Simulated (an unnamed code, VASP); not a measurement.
# Two plane-wave programs on InP

```
CELL_PARAMETERS angstrom
-0.01470 2.93189 2.93189
2.93189 -0.01470 2.93189
2.93189 2.93189 -0.01470
ATOMIC_POSITIONS crystal
In 0.00044 0.00044 0.00044
P 0.74956 0.74956 0.74956
```

Change from the starting cell: equal xy, yz and zx engineering shears of -0.5 %, PAW files.

Alike in both runs: functional PBEsol; k mesh 6 × 6 × 6; no spin polarisation.

The unnamed code relaxed the structure, and its values are those at the end. VASP's run is a single point on that final structure, the one shown.

|  | VASP | unnamed code |
| --- | --- | --- |
| version | VASP 6.6.1 | unnamed code |
| potentials or method | VASP PAW PBE potentials, release 64 (In_d, P) | PAW with the unnamed code's default frozen-core files, scalar-relativistic |
| plane-wave cutoff (eV) | 500 | 420 |
| occupations | gaussian, width 0.01 eV | fixed |
| valence electrons in the cell | 18 | 18 |

```csv
,VASP,unnamed code,unnamed code less VASP
gap on the k mesh at the Fermi level (eV),0.53,0.53,+0.002
pressure (GPa),0.0,0.0,+0.01
```

VASP's potentials were made for PBE, not for PBEsol.

How long it took:

|  | unnamed code | VASP |
| --- | --- | --- |
| wall time | 4.4 s | not given |
| run on | 1 thread | 1 core |
| processor | AMD EPYC 7R43 (Zen 3) | Intel Xeon 6975P-C (Granite Rapids) |
| launch command | `dft run input.yaml --threads 1 --pin off --max-ram 3072MiB --backend cpu --events-out ev --progress --plain --runs-dir out` | `mpirun -np 1 vasp_std > vasp.out` |

Each time is that of a single run on a host shared with other jobs, which can slow it. The unnamed code's time covers its whole relaxation, of 2 steps. The unnamed code was a development build. These times show the scale of the cost.
